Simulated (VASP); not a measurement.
# La2GaP3 (Imm2) in VASP: single point with PBEsol

Aim: the single point of La2GaP3 with PBEsol.

Everything below comes from runs of VASP 6.6.1. Logs are shortened: lines on timing, memory, paths and dates and some standing lists are left out, and cuts for length are marked.

## (1) The cell of the first run

The typed cell holds 6 atoms: a = 8.048 Å, b = 8.048 Å, c = 8.048 Å, α = 145.96°, β = 45.13°, γ = 151.26°.

## (2) Single point, PBEsol

INCAR

```
SYSTEM = La2GaP3
ALGO     = Normal         ! electronic algorithm
EDIFF    = 1E-6           ! SCF threshold, eV
ENCUT    = 500            ! plane-wave cutoff, eV
GGA      = PS             ! functional
GGA_COMPAT= .FALSE.      
ISIF     = 2              ! what is computed and relaxed
ISMEAR   = -1             ! smearing method
LASPH    = .TRUE.         ! aspherical terms in the spheres
LCHARG   = .FALSE.        ! write CHGCAR
LMAXMIX  = 6              ! l up to which the mixer works
LREAL    = .FALSE.        ! projectors in reciprocal space
LWAVE    = .FALSE.        ! write WAVECAR
NBANDS   = 34             ! bands
NELM     = 200            ! most SCF steps
PREC     = Accurate       ! precision mode
SIGMA    = 0.03           ! smearing width, eV
```

KPOINTS

```
k-points
0
G
  6 6 6
  0 0 0
```

POSCAR

```
La2GaP3
1.0
   -2.3555025812      7.4323600590      1.9972695687
    2.3555025812     -7.4323600590      1.9972695687
    2.3555025812      7.4323600590     -1.9972695687
La Ga P
2 1 3
Direct
    0.3559054128      0.2099893970      0.1459160158
    0.0640733812      0.2099893970      0.8540839842
    0.7091610398      0.2091610398      0.5000000000
    0.5490917941      0.2098740772      0.3392177169
    0.8706563603      0.2098740772      0.6607822831
   -0.2898899982     -0.2898899982      0.0000000000
```

Potentials or basis: VASP PAW PBE potentials, release 64 (La, Ga_d, P).

On the command line:

```bash
cat potpaw_PBE.64/La/POTCAR potpaw_PBE.64/Ga_d/POTCAR potpaw_PBE.64/P/POTCAR > POTCAR
mpirun -np 1 vasp_std > vasp.out
```

OUTCAR:

```text
SYSTEM = La2GaP3
   EDIFF = 1E-6
   ENCUT = 500
   GGA = PS
   ISIF = 2
   ISMEAR = -1
   LASPH = .TRUE.
   LREAL = .FALSE.
   NELM = 200
   PREC = Accurate

 ion  position               nearest neighbor table
   1  0.356  0.210  0.146-   4 2.87   6 2.95   6 2.95   5 3.10   5 3.10   5 3.10   5 3.10
   2  0.064  0.210  0.854-   5 2.87   6 2.95   6 2.95   4 3.10   4 3.10   4 3.10   4 3.10
   3  0.709  0.209  0.500-   6 2.36   6 2.36   4 2.39   5 2.39
   4  0.549  0.210  0.339-   3 2.39   1 2.87   2 3.10   2 3.10   2 3.10   2 3.10
   5  0.871  0.210  0.661-   3 2.39   2 2.87   1 3.10   1 3.10   1 3.10   1 3.10
   6  0.710  0.710  0.000-   3 2.36   3 2.36   1 2.95   2 2.95   1 2.95   2 2.95

  LATTYP: Found a body centered orthorhombic cell.
 ALAT       =     3.9945391374
 B/A-ratio  =     1.1793613732
 C/A-ratio  =     3.7212603524

  Lattice vectors:

 A1 = (   2.3555025812,  -7.4323600590,   1.9972695687)
 A2 = (  -2.3555025812,  -7.4323600590,  -1.9972695687)
 A3 = (   2.3555025812,   7.4323600590,  -1.9972695687)

Analysis of symmetry for initial positions (statically):
=====================================================================
 Subroutine PRICEL returns:
 Original cell was already a primitive cell.

 Routine SETGRP: Setting up the symmetry group for a
 body centered orthorhombic supercell.

 Subroutine GETGRP returns: Found  4 space group operations
 (whereof  4 operations were pure point group operations)
 out of a pool of  8 trial point group operations.

The static configuration has the point symmetry C_2v.

Analysis of symmetry for dynamics (positions and initial velocities):
=====================================================================
 Subroutine PRICEL returns:
 Original cell was already a primitive cell.

 Routine SETGRP: Setting up the symmetry group for a
 body centered orthorhombic supercell.

 Subroutine GETGRP returns: Found  4 space group operations
 (whereof  4 operations were pure point group operations)
 out of a pool of  8 trial point group operations.

The dynamic configuration has the point symmetry C_2v.

 Subroutine INISYM returns: Found  4 space group operations
 (whereof  4 operations are pure point group operations),
 and found     1 'primitive' translations

----------------------------------------------------------------------------------------

                                     Primitive cell

  volume of cell :     139.8643

  direct lattice vectors                    reciprocal lattice vectors
    -2.355502581  7.432360059  1.997269569     0.000000000  0.067273382  0.250341771
     2.355502581 -7.432360059  1.997269569     0.212268925  0.000000000  0.250341771
     2.355502581  7.432360059 -1.997269569     0.212268925  0.067273382  0.000000000

  length of vectors
     8.048444209  8.048444209  8.048444209     0.259223282  0.328221112  0.222674211

  position of ions in fractional coordinates (direct lattice)
     0.355905413  0.209989397  0.145916016
     0.064073381  0.209989397  0.854083984
     0.709161040  0.209161040  0.500000000
     0.549091794  0.209874077  0.339217717
     0.870656360  0.209874077  0.660782283
     0.710110002  0.710110002  0.000000000

  ion indices of the primitive-cell ions
   primitive index   ion index
                 1           1
                 2           2
                 3           3
                 4           4
                 5           5
                 6           6

----------------------------------------------------------------------------------------

 KPOINTS: k-points

Automatic generation of k-mesh.
 Grid dimensions read from file:
 generate k-points for:    6    6    6

 Generating k-lattice:

  Cartesian coordinates                     Fractional coordinates (reciprocal lattice)
     0.000000000  0.011212230  0.041723628     0.166666667 -0.000000000  0.000000000
     0.035378154  0.000000000  0.041723628     0.000000000  0.166666667  0.000000000
     0.035378154  0.011212230  0.000000000     0.000000000 -0.000000000  0.166666667

  Length of vectors
     0.043203880  0.054703519  0.037112369

  Shift w.r.t. Gamma in fractional coordinates (k-lattice)
     0.000000000  0.000000000  0.000000000

 Subroutine IBZKPT returns following result:
 ===========================================

 Found     46 irreducible k-points:

 Following reciprocal coordinates:
            Coordinates               Weight
  0.000000  0.000000  0.000000      1.000000
  0.166667  0.000000 -0.000000      4.000000
  0.333333  0.000000 -0.000000      4.000000
  0.500000  0.000000 -0.000000      2.000000
  0.000000  0.166667 -0.000000      4.000000
  0.166667  0.166667 -0.000000      8.000000
[... 16 lines left out ...]
 -0.166667  0.166667  0.166667      2.000000
  0.166667  0.333333  0.166667      4.000000
 [... further k-points ...]
   k-points           NKPTS =     46   k-points in BZ     NKDIM =     46   number of bands    NBANDS=     34
   number of dos      NEDOS =    301   number of ions     NIONS =      6
   total plane-waves  NPLWV = 216000
   dimension x,y,z NGX =    60 NGY =   60 NGZ =   60
   dimension x,y,z NGXF=   120 NGYF=  120 NGZF=  120
   ions per type =               2   1   3
   NGX,Y,Z   is equivalent  to a cutoff of  12.39, 12.39, 12.39 a.u.
   NGXF,Y,Z  is equivalent  to a cutoff of  24.79, 24.79, 24.79 a.u.
 SYSTEM =  La2GaP3
   PREC   = accura    normal or accurate (medium, high low for compatibility)
   ISTART =      0    job   : 0-new  1-cont  2-samecut
   ICHARG =      2    charge: 1-file 2-atom 10-const
   ISPIN  =      1    spin polarized calculation?
   LNONCOLLINEAR =      F non collinear calculations
   LSORBIT =      F    spin-orbit coupling
   LASPH  =      T    aspherical Exc in radial PAW
   ENCUT  =  500.0 eV  36.75 Ry    6.06 a.u.  14.67 14.67 14.67*2*pi/ulx,y,z
   NELM   =    200;   NELMIN=  2; NELMDL= -5     # of ELM steps
   EDIFF  = 0.1E-05   stopping-criterion for ELM
   LREAL  =      F    real-space projection
   EDIFFG = 0.1E-04   stopping-criterion for IOM
   NSW    =      0    number of steps for IOM
   IBRION =     -1    ionic relax: 0-MD 1-quasi-New 2-CG
   NFREE  =      0    steps in history (QN), initial steepest desc. (CG)
   ISIF   =      2    stress and relaxation
   ISYM   =      2    0-nonsym 1-usesym 2-fastsym
   POTIM  = 0.5000    time-step for ionic-motion
   TEBEG  =    0.0;   TEEND  =   0.0 temperature during run
   PSTRESS=    0.0 pullay stress
   NELECT =      50.0000    total number of electrons
   NUPDOWN=      -1.0000    fix difference up-down
   EMIN   =  10.00;   EMAX   =-10.00  energy-range for DOS
   EFERMI =   0.00;   METHOD = LEGACY
   ISMEAR =    -1;   SIGMA  =   0.03  broadening in eV -4-tet -1-fermi 0-gaus
   EFERMI_NEDOS =   21; number of points for ismear=-14 and -15
   IALGO  =     38    algorithm
   IMIX   =      4    mixing-type and parameters
     AMIX     =   0.40;   BMIX     =  1.00
     AMIX_MAG =   1.60;   BMIX_MAG =  1.00
  volume/ion in A,a.u.               =      23.31       157.31
  Fermi-wavevector in a.u.,A,eV,Ry     =   1.161883  2.195641 18.367494  1.349973
  Thomas-Fermi vector in A             =   2.298450
   LORBIT       =      0    0 simple, 1 ext, 2 COOP (PROOUT), +10 PAW based schemes
   GGA     = PS    functional components
   LHFCALC =     F    Hartree Fock is set to
   AEXX    =    0.0000 exact exchange contribution
   IVDW    =     0    specifies the selected vdW correction
   LEPSILON=     F    determine dielectric tensor
   LRPA    =     F    only Hartree local field effects (RPA)
 non-spin polarized calculation
  energy-cutoff  :      500.00
  volume of cell :      139.86
 maximum number of plane-waves:      3577
   NGX = 29   NGY = 29   NGZ = 29

 number of electron      49.9999996 magnetization

 Free energy of the ion-electron system (eV)
  ---------------------------------------------------
  ext. energy  EPLUGINS =         0.00000000
  ---------------------------------------------------
  free energy    TOTEN  =       -37.14870246 eV

  energy without entropy =      -37.14296782  energy(sigma->0) =      -37.14583514

 E-fermi :   6.9494     XC(G=0): -10.2379

 val. band max:        6.9420975631   @ k =   0.3333  -0.3333   0.3333
 cond. band min:       6.9529402340   @ k =   0.1667   0.5000  -0.0000
 fundamental gap:      0.0108426708
 Fermi energy:         6.9493647995

 k-point     1 :       0.0000    0.0000    0.0000
  band No.  band energies     occupation
      1     -25.0561      2.00000
      2     -25.0230      2.00000
      3      -9.3144      2.00000
      4      -8.8538      2.00000
      5      -8.8214      2.00000
      6      -8.7544      2.00000
[... 26 lines left out ...]
     33       9.7627      0.00000
     34       9.8458      0.00000

 k-point     2 :       0.1667    0.0000   -0.0000
  band No.  band energies     occupation
      1     -25.0449      2.00000
      2     -25.0162      2.00000
      3      -9.2500      2.00000
      4      -8.9049      2.00000
      5      -8.8244      2.00000
      6      -8.8019      2.00000
[... 26 lines left out ...]
     33       9.7877      0.00000
     34       9.8416      0.00000

 k-point     3 :       0.3333    0.0000   -0.0000
  band No.  band energies     occupation
      1     -25.0211      2.00000
      2     -25.0037      2.00000
      3      -9.2261      2.00000
      4      -9.1713      2.00000
      5      -9.0220      2.00000
      6      -8.7841      2.00000
[... 26 lines left out ...]
     33       9.8694      0.00000
     34       9.8811      0.00000
[... 704 lines left out ...]
 k-point    23 :      -0.1667    0.1667    0.1667
  band No.  band energies     occupation
      1     -25.0459      2.00000
      2     -25.0254      2.00000
      3      -9.2779      2.00000
      4      -9.0778      2.00000
      5      -8.9296      2.00000
      6      -8.7862      2.00000
[... 26 lines left out ...]
     33       9.7974      0.00000
     34       9.8162      0.00000

 k-point    24 :       0.1667    0.3333    0.1667
  band No.  band energies     occupation
      1     -25.0023      2.00000
      2     -24.9954      2.00000
      3      -9.2437      2.00000
      4      -9.1541      2.00000
      5      -9.0065      2.00000
      6      -8.8498      2.00000
[... 26 lines left out ...]
     33       9.8137      0.00000
     34       9.9044      0.00000

 [... further k-points ...]
[... 5 lines left out ...]
  --------------------------------------------------------------------------------------
  -------------------------------------------------------------------------------------
  Total       -0.0287882     -0.0328266     -0.0399809      0.0000000      0.0000000      0.0000000
  in kB       -0.3297751     -0.3760357     -0.4579905      0.0000000      0.0000000      0.0000000
  external PRESSURE =      -0.3879338 kB  Pullay stress =       0.0000000 kB

 VOLUME and BASIS-vectors are now :
 -----------------------------------------------------------------------------
  energy-cutoff  :      500.00
  volume of cell :      139.86
      direct lattice vectors                 reciprocal lattice vectors
    -2.355502581  7.432360059  1.997269569     0.000000000  0.067273382  0.250341771
     2.355502581 -7.432360059  1.997269569     0.212268925  0.000000000  0.250341771
     2.355502581  7.432360059 -1.997269569     0.212268925  0.067273382  0.000000000

 POSITION                                       TOTAL-FORCE (eV/Angst)
 -----------------------------------------------------------------------------------
      0.00000      2.16900      0.83881         0.000000     -0.002366     -0.000351
      2.35550      5.26336     -1.15846        -0.000000      0.002366     -0.000351
     -0.00000      7.43236      0.83550        -0.000000      0.000000      0.001164
      0.00000      5.04238      0.83835         0.000000      0.003788      0.000549
     -0.00000      9.82234      0.83835         0.000000     -0.003788      0.000549
      0.00000      0.00000      2.83656        -0.000000      0.000000     -0.001559
 -----------------------------------------------------------------------------------
    total drift:                               -0.000000     -0.000000      0.000105

  FREE ENERGIE OF THE ION-ELECTRON SYSTEM (eV)
  ---------------------------------------------------
  free  energy   TOTEN  =       -37.1487024585 eV

  energy  without entropy=      -37.1429678200  energy(sigma->0) =      -37.14583514
```

Wall time 8.9 min (1 thread of Intel Xeon (Emerald Rapids), shared host); peak memory 0.6 GiB.

What came out:

* Free energy: -37.1487 eV
* Pressure: 0.0 GPa
* Largest force: 0.004 eV/Å
* Band gap on the k mesh: zero (bands 25 and 26 overlap by 0.19 eV)

Forces in eV/Å, atoms in the order of the input:
```
La   0.000 -0.002  0.000
La   0.000  0.002  0.000
Ga   0.000  0.000  0.001
P    0.000  0.004  0.001
P    0.000 -0.004  0.001
P    0.000  0.000 -0.002
```

Caveat: semilocal functionals underestimate gaps, and a narrow one can read as zero; the PAW data sets were made with another functional, which shifts forces and pressure a little; spin-orbit coupling is left out, which moves the levels of the heavy elements.
